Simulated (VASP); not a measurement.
# Ag in VASP: single point with LDA

Aim: the single point of Ag with LDA.

Program: VASP 6.6.1. These are calculated values, not measurements. Logs are shortened: lines on timing, memory, paths and dates and some standing lists are left out, and cuts for length are marked.

### 1 The cell of the first run

The cell holds a slab with vacuum, 4 atoms: a = 2.950 Å, b = 2.950 Å, c = 27.963 Å, α = 90.00°, β = 90.00°, γ = 120.00°.

### 2 Single point, LDA

INCAR reads:

```
SYSTEM = Ag
ALGO = Normal
DIPOL = 0.5 0.5 0.654
EDIFF = 1E-6
ENCUT = 400
GGA = CA
GGA_COMPAT = .FALSE.
IDIPOL = 3
ISIF = 2
ISMEAR = 1
LASPH = .TRUE.
LCHARG = .FALSE.
LDIPOL = .TRUE.
LREAL = .FALSE.
LWAVE = .FALSE.
NBANDS = 30
NELM = 120
NELMDL = -8
PREC = Accurate
SIGMA = 0.1
```

KPOINTS reads:

```
k-points
0
G
  15 15 1
  0 0 0
```

POSCAR reads:

```
Ag
1.0
    2.9498908878      0.0000000286      0.0000000000
   -1.4749454687      2.5546804329      0.0000000000
    0.0000000000      0.0000000000     27.9626587388
Ag
4
Direct
    0.3333333333      0.6666666667      0.5351576927
    1.0000000000      0.0000000000      0.6139105545
    0.6666666667      0.3333333333      0.6939441177
    0.3333333333      0.6666666667      0.7728513697
```

Potentials or basis: VASP PAW LDA potentials, release 64 (Ag).

The run is started by

```sh
> cat potpaw_LDA.64/Ag/POTCAR > POTCAR
> mpirun -np 1 vasp_std > vasp.out
```

OUTCAR:

```text
SYSTEM = Ag
   EDIFF = 1E-6
   ENCUT = 400
   GGA = CA
   ISIF = 2
   ISMEAR = 1
   LASPH = .TRUE.
   LREAL = .FALSE.
   NELM = 120
   NELMDL = -8
   PREC = Accurate

 ion  position               nearest neighbor table
   1  0.333  0.667  0.535-   2 2.78   2 2.78   2 2.78
   2  0.000  0.000  0.614-   1 2.78   1 2.78   1 2.78   3 2.81   3 2.81   3 2.81
   3  0.667  0.333  0.694-   4 2.79   4 2.79   4 2.79   2 2.81   2 2.81   2 2.81
   4  0.333  0.667  0.773-   3 2.79   3 2.79   3 2.79

  LATTYP: Found a hexagonal cell.
 ALAT       =     2.9498908878
 C/A-ratio  =     9.4792179787

  Lattice vectors:

 A1 = (   2.9498908878,   0.0000000286,   0.0000000000)
 A2 = (  -1.4749454687,   2.5546804329,   0.0000000000)
 A3 = (   0.0000000000,   0.0000000000,  27.9626587388)

Analysis of symmetry for initial positions (statically):
=====================================================================
 Subroutine PRICEL returns:
 Original cell was already a primitive cell.

 Routine SETGRP: Setting up the symmetry group for a
 hexagonal supercell.

 Subroutine GETGRP returns: Found  6 space group operations
 (whereof  6 operations were pure point group operations)
 out of a pool of 24 trial point group operations.

The static configuration has the point symmetry C_3v.

Analysis of symmetry for dynamics (positions and initial velocities):
=====================================================================
 Subroutine PRICEL returns:
 Original cell was already a primitive cell.

 Routine SETGRP: Setting up the symmetry group for a
 hexagonal supercell.

 Subroutine GETGRP returns: Found  6 space group operations
 (whereof  6 operations were pure point group operations)
 out of a pool of 24 trial point group operations.

The dynamic configuration has the point symmetry C_3v.

 Subroutine INISYM returns: Found  6 space group operations
 (whereof  6 operations are pure point group operations),
 and found     1 'primitive' translations

----------------------------------------------------------------------------------------

                                     Primitive cell

  volume of cell :     210.7274

  direct lattice vectors                    reciprocal lattice vectors
     2.949890888  0.000000029  0.000000000     0.338995587  0.195719198  0.000000000
    -1.474945469  2.554680433  0.000000000    -0.000000004  0.391438390  0.000000000
     0.000000000  0.000000000 27.962658739     0.000000000  0.000000000  0.035761978

  length of vectors
     2.949890888  2.949890888 27.962658739     0.391438390  0.391438390  0.035761978

  position of ions in fractional coordinates (direct lattice)
     0.333333333  0.666666667  0.535157693
     0.000000000  0.000000000  0.613910555
     0.666666667  0.333333333  0.693944118
     0.333333333  0.666666667  0.772851370

  ion indices of the primitive-cell ions
   primitive index   ion index
                 1           1
                 2           2
                 3           3
                 4           4

----------------------------------------------------------------------------------------

 KPOINTS: k-points

Automatic generation of k-mesh.
 Grid dimensions read from file:
 generate k-points for:   15   15    1

 Generating k-lattice:

  Cartesian coordinates                     Fractional coordinates (reciprocal lattice)
     0.022599706  0.013047947  0.000000000     0.066666667  0.000000000  0.000000000
    -0.000000000  0.026095893  0.000000000    -0.000000000  0.066666667  0.000000000
     0.000000000  0.000000000  0.035761978     0.000000000  0.000000000  1.000000000

  Length of vectors
     0.026095893  0.026095893  0.035761978

  Shift w.r.t. Gamma in fractional coordinates (k-lattice)
     0.000000000  0.000000000  0.000000000

 Subroutine IBZKPT returns following result:
 ===========================================

 Found     27 irreducible k-points:

 Following reciprocal coordinates:
            Coordinates               Weight
  0.000000  0.000000  0.000000      1.000000
  0.066667  0.000000  0.000000      6.000000
  0.133333  0.000000  0.000000      6.000000
  0.200000  0.000000  0.000000      6.000000
  0.266667  0.000000  0.000000      6.000000
  0.333333  0.000000  0.000000      6.000000
[... 16 lines left out ...]
  0.333333  0.200000  0.000000     12.000000
  0.400000  0.200000  0.000000      6.000000
 [... further k-points ...]
   k-points           NKPTS =     27   k-points in BZ     NKDIM =     27   number of bands    NBANDS=     30
   number of dos      NEDOS =    301   number of ions     NIONS =      4
   total plane-waves  NPLWV =  76800
   dimension x,y,z NGX =    20 NGY =   20 NGZ =  192
   dimension x,y,z NGXF=    40 NGYF=   40 NGZF=  384
   ions per type =               4
   NGX,Y,Z   is equivalent  to a cutoff of  11.27, 11.27, 11.41 a.u.
   NGXF,Y,Z  is equivalent  to a cutoff of  22.54, 22.54, 22.83 a.u.
 SYSTEM =  Ag
   PREC   = accura    normal or accurate (medium, high low for compatibility)
   ISTART =      0    job   : 0-new  1-cont  2-samecut
   ICHARG =      2    charge: 1-file 2-atom 10-const
   ISPIN  =      1    spin polarized calculation?
   LNONCOLLINEAR =      F non collinear calculations
   LSORBIT =      F    spin-orbit coupling
   LASPH  =      T    aspherical Exc in radial PAW
   ENCUT  =  400.0 eV  29.40 Ry    5.42 a.u.   4.81  4.81 45.60*2*pi/ulx,y,z
   NELM   =    120;   NELMIN=  2; NELMDL= -8     # of ELM steps
   EDIFF  = 0.1E-05   stopping-criterion for ELM
   LREAL  =      F    real-space projection
   EDIFFG = 0.1E-04   stopping-criterion for IOM
   NSW    =      0    number of steps for IOM
   IBRION =     -1    ionic relax: 0-MD 1-quasi-New 2-CG
   NFREE  =      0    steps in history (QN), initial steepest desc. (CG)
   ISIF   =      2    stress and relaxation
   ISYM   =      2    0-nonsym 1-usesym 2-fastsym
   POTIM  = 0.5000    time-step for ionic-motion
   TEBEG  =    0.0;   TEEND  =   0.0 temperature during run
   PSTRESS=    0.0 pullay stress
   NELECT =      44.0000    total number of electrons
   NUPDOWN=      -1.0000    fix difference up-down
   EMIN   =  10.00;   EMAX   =-10.00  energy-range for DOS
   EFERMI =   0.00;   METHOD = LEGACY
   ISMEAR =     1;   SIGMA  =   0.10  broadening in eV -4-tet -1-fermi 0-gaus
   EFERMI_NEDOS =   21; number of points for ismear=-14 and -15
   IALGO  =     38    algorithm
   IMIX   =      4    mixing-type and parameters
     AMIX     =   0.40;   BMIX     =  1.00
     AMIX_MAG =   1.60;   BMIX_MAG =  1.00
  volume/ion in A,a.u.               =      52.68       355.51
  Fermi-wavevector in a.u.,A,eV,Ry     =   0.971222  1.835344 12.834010  0.943273
  Thomas-Fermi vector in A             =   2.101422
   LORBIT       =      0    0 simple, 1 ext, 2 COOP (PROOUT), +10 PAW based schemes
   GGA     = CA    functional components
   LHFCALC =     F    Hartree Fock is set to
   AEXX    =    0.0000 exact exchange contribution
   IVDW    =     0    specifies the selected vdW correction
   LEPSILON=     F    determine dielectric tensor
   LRPA    =     F    only Hartree local field effects (RPA)
 non-spin polarized calculation
 Methfessel and Paxton  Order N= 1 SIGMA  =   0.10
  energy-cutoff  :      400.00
  volume of cell :      210.73
 maximum number of plane-waves:      3861
 NGX is ok and might be reduce to    20

 dipolmoment           0.000000      0.000000     -0.000173 electrons x Angstroem

 number of electron      44.0000001 magnetization

 dipolmoment           0.000000      0.000000      0.000090 electrons x Angstroem

 Free energy of the ion-electron system (eV)
  ---------------------------------------------------
  ext. energy  EPLUGINS =         0.00000000
  ---------------------------------------------------
  free energy    TOTEN  =       -13.87734943 eV

  energy without entropy =      -13.87704412  energy(sigma->0) =      -13.87724766

 E-fermi :  -0.5672     XC(G=0):  -4.7036

 val. band max:       -0.5864845789   @ k =   0.2667   0.2667   0.0000
 cond. band min:      -0.5474534032   @ k =   0.3333   0.2000   0.0000
 fundamental gap:      0.0390311757
 Fermi energy:        -0.5671895599

 k-point     1 :       0.0000    0.0000    0.0000
  band No.  band energies     occupation
      1      -8.1567      2.00000
      2      -7.1329      2.00000
      3      -6.8339      2.00000
      4      -6.5978      2.00000
      5      -5.5308      2.00000
      6      -5.5308      2.00000
[... 22 lines left out ...]
     29       4.9891      0.00000
     30       6.1241      0.00000

 k-point     2 :       0.0667    0.0000    0.0000
  band No.  band energies     occupation
      1      -8.0431      2.00000
      2      -7.0388      2.00000
      3      -6.7541      2.00000
      4      -6.5191      2.00000
      5      -5.6078      2.00000
      6      -5.5116      2.00000
[... 22 lines left out ...]
     29       5.0803      0.00000
     30       6.2259      0.00000

 k-point     3 :       0.1333    0.0000    0.0000
  band No.  band energies     occupation
      1      -7.7214      2.00000
      2      -6.7982      2.00000
      3      -6.5422      2.00000
      4      -6.3243      2.00000
      5      -5.7636      2.00000
      6      -5.6012      2.00000
[... 22 lines left out ...]
     29       5.3550      0.00000
     30       6.5309      0.00000

 k-point     4 :       0.2000    0.0000    0.0000
  band No.  band energies     occupation
      1      -7.2712      2.00000
      2      -6.5736      2.00000
      3      -6.3547      2.00000
      4      -6.1386      2.00000
      5      -5.8656      2.00000
      6      -5.7179      2.00000
[... 22 lines left out ...]
     29       5.8170      0.00000
     30       7.0372      0.00000

 k-point     5 :       0.2667    0.0000    0.0000
  band No.  band energies     occupation
      1      -6.9009      2.00000
      2      -6.5744      2.00000
      3      -6.4116      2.00000
      4      -6.1354      2.00000
      5      -5.9361      2.00000
      6      -5.8002      2.00000
[... 22 lines left out ...]
     29       6.4718      0.00000
     30       7.6750      0.00000
[... 526 lines left out ...]
     29       7.1091      0.00000
     30       7.4376      0.00000

 k-point    22 :       0.2667    0.2000    0.0000
  band No.  band energies     occupation
      1      -6.5600      2.00000
      2      -6.5106      2.00000
      3      -6.3331      2.00000
      4      -6.0839      2.00000
      5      -5.9179      2.00000
      6      -5.8788      2.00000
[... 22 lines left out ...]
     29       7.2737      0.00000
     30       7.7153      0.00000

 k-point    23 :       0.3333    0.2000    0.0000
  band No.  band energies     occupation
      1      -6.6494      2.00000
      2      -6.5203      2.00000
      3      -6.3976      2.00000
      4      -6.1169      2.00000
      5      -5.9949      2.00000
      6      -5.8969      2.00000
[... 22 lines left out ...]
     29       7.0040      0.00000
     30       7.4900      0.00000

 k-point    24 :       0.4000    0.2000    0.0000
  band No.  band energies     occupation
      1      -6.6844      2.00000
      2      -6.5203      2.00000
      3      -6.4213      2.00000
      4      -6.1078      2.00000
      5      -6.0637      2.00000
      6      -5.9054      2.00000
[... 22 lines left out ...]
     29       6.7881      0.00000
     30       7.1387      0.00000

 [... further k-points ...]

------------------------ aborting loop because EDIFF is reached ----------------------------------------

 vacuum level on the upper side and lower side of the slab       (xc-potential included)        -0.007        -0.009

  FORCE on cell =-STRESS in cart. coord.  units (eV):
  Direction    XX          YY          ZZ          XY          YZ          ZX
  --------------------------------------------------------------------------------------
  -------------------------------------------------------------------------------------
  Total       -4.4762485     -4.4762485     -0.4472551      0.0000000      0.0000000      0.0000000
  in kB      -34.0332775    -34.0332775     -3.4005166      0.0000000      0.0000000      0.0000000
  external PRESSURE =     -23.8223572 kB  Pullay stress =       0.0000000 kB

 VOLUME and BASIS-vectors are now :
 -----------------------------------------------------------------------------
  energy-cutoff  :      400.00
  volume of cell :      210.73
      direct lattice vectors                 reciprocal lattice vectors
     2.949890888  0.000000029  0.000000000     0.338995587  0.195719198  0.000000000
    -1.474945469  2.554680433  0.000000000    -0.000000004  0.391438390  0.000000000
     0.000000000  0.000000000 27.962658739     0.000000000  0.000000000  0.035761978

 POSITION                                       TOTAL-FORCE (eV/Angst)
 -----------------------------------------------------------------------------------
     -0.00000      1.70312     14.96443        -0.000000      0.000000      0.018941
      0.00000      0.00000     17.16657         0.000000     -0.000000      0.038089
      1.47495      0.85156     19.40452         0.000000     -0.000000     -0.020138
     -0.00000      1.70312     21.61098        -0.000000      0.000000     -0.036892
 -----------------------------------------------------------------------------------
    total drift:                                0.000000     -0.000000      0.000857

  FREE ENERGIE OF THE ION-ELECTRON SYSTEM (eV)
  ---------------------------------------------------
  free  energy   TOTEN  =       -13.8773494299 eV

  energy  without entropy=      -13.8770441219  energy(sigma->0) =      -13.87724766

 vacuum level on the upper side and lower side of the slab         4.167         4.165
```

Run time: 3.6 min. Hardware: 1 thread of Intel Xeon 8481C, shared host; peak memory 0.26 GiB.

What came out:

* Free energy: -13.8773 eV
* Largest force: 0.038 eV/Å
* Band gap on the k mesh: zero (bands 22 and 23 overlap by 5.97 eV)

Forces on the atoms (eV/Å):
```
Ag   0.000  0.000  0.019
Ag   0.000  0.000  0.038
Ag   0.000  0.000 -0.020
Ag   0.000  0.000 -0.037
```

The gap in the log of VASP goes by the Fermi energy; the results here count the filled bands.